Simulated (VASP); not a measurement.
# Hf6N7 in VASP: single point with PBE

Aim: the single point of Hf6N7 with PBE.

Everything below comes from runs of VASP 6.6.1. Logs are shortened: lines on timing, memory, paths and dates and some standing lists are left out, and cuts for length are marked.

## 1. The cell of the first run

The cell holds a slab with vacuum, 26 atoms: a = 6.432 Å, b = 6.432 Å, c = 22.548 Å, α = 90.00°, β = 90.00°, γ = 90.00°.

## 2. Single point, PBE

The input, INCAR:

```
SYSTEM = Hf6N7
  PREC = Accurate
  ENCUT = 520
  EDIFF = 1E-6
  ISMEAR = 0
  SIGMA = 0.1
  LREAL = .False.
  LASPH = .True.
  NELM = 120
  ALGO = Normal
  ISIF = 2
  LWAVE = .False.
  LCHARG = .False.
  LDIPOL = .True.
  IDIPOL = 3
  DIPOL = 0.5 0.5 0.471
  GGA = PE
  NBANDS = 114
  GGA_COMPAT = .False.
  NELMDL = -8
```

The input, KPOINTS:

```
Automatic mesh
0
Gamma
  3 3 1
  0 0 0
```

The input, POSCAR:

```
Hf6N7
1.0
    6.4315507115      0.0000000000      0.0000000000
    0.0000000000      6.4315507115      0.0000000000
    0.0000000000      0.0000000000     22.5477931216
Hf N
12 14
Direct
    0.2500000000      0.2500000000      0.3548019071
    0.2500000000      0.7500000000      0.3548019071
    0.7500000000      0.2500000000      0.3548019071
    0.7500000000      0.7500000000      0.3548019071
    0.5013841921      0.4986149836      0.4545181963
    0.5013875946      0.0013314501      0.4545189533
   -0.0013315253      0.4986124855      0.4545191614
   -0.0013338870      0.0013329980      0.4545207573
    0.7500524241      0.7499315273      0.5487211558
    0.7500698754      0.2499348963      0.5529120926
    0.2500562692      0.7499476711      0.5487828830
    0.2500653921      0.2499439740      0.5487211016
    0.5000000000      0.5000000000      0.3548019071
    0.5000000000      0.0000000000      0.3548019071
    0.0000000000      0.5000000000      0.3548019071
    0.0000000000      0.0000000000      0.3548019071
    0.7500292705      0.7499681014      0.4519576874
    0.7500236445      0.2499766389      0.4500022967
    0.2500270828      0.7499738396      0.4517330386
    0.2500306212      0.2499695254      0.4519575119
    0.0022443774     -0.0022486853      0.5576531906
    0.0022255723      0.5021258163      0.5576549643
    0.4978785152     -0.0022211968      0.5576548081
    0.4978958328      0.5020998547      0.5576561816
   -0.2492160908      0.2492132033      0.7032927170
   -0.2495607307      0.2495608572      0.6535204524
```

Potentials or basis: VASP PAW PBE potentials, release 64 (Hf_pv, N).

Run with:

```console
$ cat potpaw_PBE.64/Hf_pv/POTCAR potpaw_PBE.64/N/POTCAR > POTCAR
$ mpirun -np 1 vasp_std > vasp.out
```

OUTCAR:

```text
SYSTEM = Hf6N7
   PREC = Accurate
   ENCUT = 520
   EDIFF = 1E-6
   ISMEAR = 0
   LREAL = .False.
   LASPH = .True.
   NELM = 120
   ISIF = 2
   GGA = PE
   NELMDL = -8

 ion  position               nearest neighbor table
   1  0.250  0.250  0.355-  20 2.19  14 2.27  15 2.27  16 2.27  13 2.27   7 3.20   5 3.20   8 3.20
                             6 3.20   3 3.22   2 3.22   2 3.22   3 3.22
   2  0.250  0.750  0.355-  19 2.19  14 2.27  15 2.27  16 2.27  13 2.27   8 3.21   6 3.21   7 3.21
                             5 3.21   4 3.22   1 3.22   1 3.22   4 3.22
   3  0.750  0.250  0.355-  18 2.15  14 2.27  15 2.27  16 2.27  13 2.27   5 3.19   6 3.19   7 3.19
                             8 3.19   4 3.22   1 3.22   4 3.22   1 3.22
   4  0.750  0.750  0.355-  17 2.19  14 2.27  15 2.27  16 2.27  13 2.27   6 3.20   5 3.20   8 3.20
                             7 3.20   3 3.22   2 3.22   3 3.22   2 3.22
   5  0.501  0.499  0.455-  13 2.25  18 2.26  17 2.27  20 2.27  19 2.29  24 2.33   9 3.11  12 3.11
                            11 3.12  10 3.17   3 3.19   1 3.20   4 3.20   6 3.20   7 3.20   2 3.21
   6  0.501  0.001  0.455-  14 2.25  18 2.26  20 2.27  17 2.27  19 2.29  23 2.33  12 3.11   9 3.11
                            11 3.12  10 3.17   3 3.19   4 3.20   1 3.20   8 3.20   5 3.20   2 3.21
   7  0.999  0.499  0.455-  15 2.25  18 2.26  17 2.27  20 2.27  19 2.29  22 2.33   9 3.11  12 3.11
                            11 3.12  10 3.17   3 3.19   1 3.20   4 3.20   8 3.20   5 3.20   2 3.21
   8  0.999  0.001  0.455-  16 2.25  18 2.26  20 2.27  17 2.27  19 2.29  21 2.33  12 3.11   9 3.11
                            11 3.12  10 3.17   3 3.19   4 3.20   1 3.20   6 3.20   7 3.20   2 3.21
   9  0.750  0.750  0.549-  17 2.18  22 2.28  24 2.28  21 2.28  23 2.28   7 3.11   5 3.11   8 3.11
                             6 3.11  11 3.22  11 3.22  10 3.22  10 3.22
  10  0.750  0.250  0.553-  26 2.27  24 2.30  22 2.30  23 2.30  21 2.30  18 2.32   8 3.17   7 3.17
                             6 3.17   5 3.17  12 3.22   9 3.22   9 3.22  12 3.22
  11  0.250  0.750  0.549-  19 2.19  21 2.26  22 2.26  23 2.26  24 2.26   5 3.12   6 3.12   7 3.12
                             8 3.12   9 3.22  12 3.22  12 3.22   9 3.22
  12  0.250  0.250  0.549-  20 2.18  23 2.28  24 2.28  21 2.28  22 2.28   6 3.11   5 3.11   8 3.11
                             7 3.11  11 3.22  11 3.22  10 3.22  10 3.22
  13  0.500  0.500  0.355-   5 2.25   2 2.27   3 2.27   4 2.27   1 2.27
  14  0.500  0.000  0.355-   6 2.25   2 2.27   3 2.27   4 2.27   1 2.27
  15  0.000  0.500  0.355-   7 2.25   2 2.27   3 2.27   4 2.27   1 2.27
  16  0.000  0.000  0.355-   8 2.25   2 2.27   3 2.27   4 2.27   1 2.27
  17  0.750  0.750  0.452-   9 2.18   4 2.19   7 2.27   5 2.27   8 2.27   6 2.27
  18  0.750  0.250  0.450-   3 2.15   5 2.26   7 2.26   6 2.26   8 2.26  10 2.32
  19  0.250  0.750  0.452-   2 2.19  11 2.19   5 2.29   6 2.29   7 2.29   8 2.29
  20  0.250  0.250  0.452-  12 2.18   1 2.19   6 2.27   5 2.27   8 2.27   7 2.27
  21  0.002  0.998  0.558-  11 2.26   9 2.28  12 2.28  10 2.30   8 2.33
  22  0.002  0.502  0.558-  11 2.26   9 2.28  12 2.28  10 2.30   7 2.33
  23  0.498  0.998  0.558-  11 2.26  12 2.28   9 2.28  10 2.30   6 2.33
  24  0.498  0.502  0.558-  11 2.26  12 2.28   9 2.28  10 2.30   5 2.33
  25  0.751  0.249  0.703-  26 1.12
  26  0.750  0.250  0.654-  25 1.12  10 2.27

  LATTYP: Found a simple tetragonal cell.
 ALAT       =     6.4315507115
 C/A-ratio  =     3.5058097391

  Lattice vectors:

 A1 = (   6.4315507115,   0.0000000000,   0.0000000000)
 A2 = (   0.0000000000,   6.4315507115,   0.0000000000)
 A3 = (   0.0000000000,   0.0000000000,  22.5477931216)

Analysis of symmetry for initial positions (statically):
=====================================================================
 Subroutine PRICEL returns:
 Original cell was already a primitive cell.

 Routine SETGRP: Setting up the symmetry group for a
 simple tetragonal supercell.

 Subroutine GETGRP returns: Found  2 space group operations
 (whereof  2 operations were pure point group operations)
 out of a pool of 16 trial point group operations.

The static configuration has the point symmetry C_1h.

Analysis of symmetry for dynamics (positions and initial velocities):
=====================================================================
 Subroutine PRICEL returns:
 Original cell was already a primitive cell.

 Routine SETGRP: Setting up the symmetry group for a
 simple tetragonal supercell.

 Subroutine GETGRP returns: Found  2 space group operations
 (whereof  2 operations were pure point group operations)
 out of a pool of 16 trial point group operations.

The dynamic configuration has the point symmetry C_1h.

 Subroutine INISYM returns: Found  2 space group operations
 (whereof  2 operations are pure point group operations),
 and found     1 'primitive' translations

----------------------------------------------------------------------------------------
[... 89 lines left out ...]
     0.000000000  0.000000000  0.000000000

 Subroutine IBZKPT returns following result:
 ===========================================

 Found      4 irreducible k-points:

 Following reciprocal coordinates:
            Coordinates               Weight
  0.000000  0.000000  0.000000      1.000000
  0.333333  0.000000  0.000000      4.000000
  0.333333  0.333333  0.000000      2.000000
 -0.333333  0.333333  0.000000      2.000000
   k-points           NKPTS =      4   k-points in BZ     NKDIM =      4   number of bands    NBANDS=    114
   number of dos      NEDOS =    301   number of ions     NIONS =     26
   total plane-waves  NPLWV = 387072
   dimension x,y,z NGX =    48 NGY =   48 NGZ =  168
   dimension x,y,z NGXF=    96 NGYF=   96 NGZF=  336
   ions per type =              12  14
   NGX,Y,Z   is equivalent  to a cutoff of  12.41, 12.41, 12.39 a.u.
   NGXF,Y,Z  is equivalent  to a cutoff of  24.81, 24.81, 24.77 a.u.
 SYSTEM =  Hf6N7
   PREC   = accura    normal or accurate (medium, high low for compatibility)
   ISTART =      0    job   : 0-new  1-cont  2-samecut
   ICHARG =      2    charge: 1-file 2-atom 10-const
   ISPIN  =      1    spin polarized calculation?
   LNONCOLLINEAR =      F non collinear calculations
   LSORBIT =      F    spin-orbit coupling
   LASPH  =      T    aspherical Exc in radial PAW
   ENCUT  =  520.0 eV  38.22 Ry    6.18 a.u.  11.96 11.96 41.92*2*pi/ulx,y,z
   NELM   =    120;   NELMIN=  2; NELMDL= -8     # of ELM steps
   EDIFF  = 0.1E-05   stopping-criterion for ELM
   LREAL  =      F    real-space projection
   EDIFFG = 0.1E-04   stopping-criterion for IOM
   NSW    =      0    number of steps for IOM
   IBRION =     -1    ionic relax: 0-MD 1-quasi-New 2-CG
   NFREE  =      0    steps in history (QN), initial steepest desc. (CG)
   ISIF   =      2    stress and relaxation
   ISYM   =      2    0-nonsym 1-usesym 2-fastsym
   POTIM  = 0.5000    time-step for ionic-motion
   TEBEG  =    0.0;   TEEND  =   0.0 temperature during run
   PSTRESS=    0.0 pullay stress
   NELECT =     190.0000    total number of electrons
   NUPDOWN=      -1.0000    fix difference up-down
   EMIN   =  10.00;   EMAX   =-10.00  energy-range for DOS
   EFERMI =   0.00;   METHOD = LEGACY
   ISMEAR =     0;   SIGMA  =   0.10  broadening in eV -4-tet -1-fermi 0-gaus
   EFERMI_NEDOS =   21; number of points for ismear=-14 and -15
   IALGO  =     38    algorithm
   IMIX   =      4    mixing-type and parameters
     AMIX     =   0.40;   BMIX     =  1.00
     AMIX_MAG =   1.60;   BMIX_MAG =  1.00
  volume/ion in A,a.u.               =      35.87       242.08
  Fermi-wavevector in a.u.,A,eV,Ry     =   0.963269  1.820314 12.624669  0.927887
  Thomas-Fermi vector in A             =   2.092800
   LORBIT       =      0    0 simple, 1 ext, 2 COOP (PROOUT), +10 PAW based schemes
   GGA     = PE    functional components
   LHFCALC =     F    Hartree Fock is set to
   AEXX    =    0.0000 exact exchange contribution
   IVDW    =     0    specifies the selected vdW correction
   LEPSILON=     F    determine dielectric tensor
   LRPA    =     F    only Hartree local field effects (RPA)
 non-spin polarized calculation
 Gauss-broadening in eV      SIGMA  =   0.10
  energy-cutoff  :      520.00
  volume of cell :      932.69
 maximum number of plane-waves:     25137
   NGX = 23   NGY = 23   NGZ = 83

 dipolmoment           0.000000      0.000000     -0.004727 electrons x Angstroem

 number of electron     189.9999991 magnetization

 dipolmoment           0.000000      0.000000      0.008036 electrons x Angstroem

 Free energy of the ion-electron system (eV)
  ---------------------------------------------------
  ext. energy  EPLUGINS =         0.00000000
  ---------------------------------------------------
  free energy    TOTEN  =      -270.27977632 eV

  energy without entropy =     -270.25845783  energy(sigma->0) =     -270.26911708

 E-fermi :   0.6670     XC(G=0):  -5.0010

 val. band max:        0.5734134178   @ k =   0.3333   0.0000   0.0000
 cond. band min:       0.7446676115   @ k =   0.0000   0.0000   0.0000
 fundamental gap:      0.1712541937
 Fermi energy:         0.6670180515

 k-point     1 :       0.0000    0.0000    0.0000
  band No.  band energies     occupation
      1     -31.6795      2.00000
      2     -31.6583      2.00000
      3     -31.6152      2.00000
      4     -31.6004      2.00000
      5     -31.6004      2.00000
      6     -31.4872      2.00000
[... 429 lines left out ...]
    106       1.9872      0.00000
    107       2.0364      0.00000
 [bands above 107 left out]

------------------------ aborting loop because EDIFF is reached ----------------------------------------

 vacuum level on the upper side and lower side of the slab       (xc-potential included)         0.010        -0.024

  FORCE on cell =-STRESS in cart. coord.  units (eV):
  Direction    XX          YY          ZZ          XY          YZ          ZX
  --------------------------------------------------------------------------------------
  -------------------------------------------------------------------------------------
  Total      -25.1551199    -25.1551199     -1.5974381     -0.0000055      0.0103217     -0.0103218
  in kB      -43.2117182    -43.2117182     -2.7440953     -0.0000094      0.0177306     -0.0177309
  external PRESSURE =     -29.7225106 kB  Pullay stress =       0.0000000 kB

 VOLUME and BASIS-vectors are now :
 -----------------------------------------------------------------------------
  energy-cutoff  :      520.00
  volume of cell :      932.69
      direct lattice vectors                 reciprocal lattice vectors
     6.431550711  0.000000000  0.000000000     0.155483498  0.000000000  0.000000000
     0.000000000  6.431550711  0.000000000     0.000000000  0.155483498  0.000000000
     0.000000000  0.000000000 22.547793122     0.000000000  0.000000000  0.044350238

 POSITION                                       TOTAL-FORCE (eV/Angst)
 -----------------------------------------------------------------------------------
      1.60789      1.60789      8.00000         0.000237      0.000190      1.323197
      1.60789      4.82366      8.00000         0.000251     -0.000251      1.287195
      4.82366      1.60789      8.00000        -0.000025      0.000025      0.959725
      4.82366      4.82366      8.00000        -0.000190     -0.000237      1.323197
      3.22468      3.20687     10.24838        -0.002734      0.002734     -0.018924
      3.22470      0.00856     10.24840        -0.002477     -0.002819     -0.018795
[... 18 lines left out ...]
      4.82870      1.60283     15.85770         0.002005     -0.002005      1.286833
      4.82649      1.60506     14.73544        -0.002931      0.002931     -1.346584
 -----------------------------------------------------------------------------------
    total drift:                                0.011155      0.011080      0.000984

  FREE ENERGIE OF THE ION-ELECTRON SYSTEM (eV)
  ---------------------------------------------------
  free  energy   TOTEN  =      -270.2797763241 eV

  energy  without entropy=     -270.2584578305  energy(sigma->0) =     -270.26911708

 vacuum level on the upper side and lower side of the slab         3.729         3.668
```

Run time: 35 min. Hardware: 1 thread of Oxide Virtual Turin-like, shared host; peak memory 0.88 GiB.

Results:

- Free energy: -270.2798 eV
- Largest force: 1.347 eV/Å
- Band gap on the k mesh: 0.17 eV (least direct gap 0.24 eV)

Forces in eV/Å, atoms in the order of the input:
```
Hf   0.000  0.000  1.323
Hf   0.000  0.000  1.287
Hf   0.000  0.000  0.960
Hf   0.000  0.000  1.323
Hf  -0.003  0.003 -0.019
Hf  -0.002 -0.003 -0.019
Hf   0.003  0.002 -0.019
Hf   0.002 -0.002 -0.019
Hf   0.000  0.000 -0.068
Hf   0.000  0.000 -0.011
Hf   0.000  0.000 -0.065
Hf   0.000  0.000 -0.068
N   -0.034  0.034 -1.068
N   -0.034 -0.035 -1.068
N    0.035  0.034 -1.068
N    0.035 -0.035 -1.068
N    0.000  0.000  0.002
N    0.000  0.000  0.000
N    0.000  0.000  0.003
N    0.000  0.000  0.002
N    0.001 -0.001 -0.070
N    0.002  0.002 -0.070
N   -0.002 -0.002 -0.070
N   -0.002  0.002 -0.070
N    0.002 -0.002  1.287
N   -0.003  0.003 -1.347
```

Levels at points of the mesh, in eV from the valence-band top:
| k point | band 91 | band 92 | band 93 | band 94 | band 95 | band 96 | band 97 | band 98 | band 99 | band 100 |
| --- | --- | --- | --- | --- | --- | --- | --- | --- | --- | --- |
| (0.00, 0.00, 0.00) | -2.38 | -2.38 | -2.11 | -0.71 | -0.19 | 0.17 | 0.17 | 0.54 | 0.54 | 0.97 |

Caveat: the standard files for N, O and F lose accuracy on very short bonds; spin-orbit coupling is left out, which moves the levels of the heavy elements.
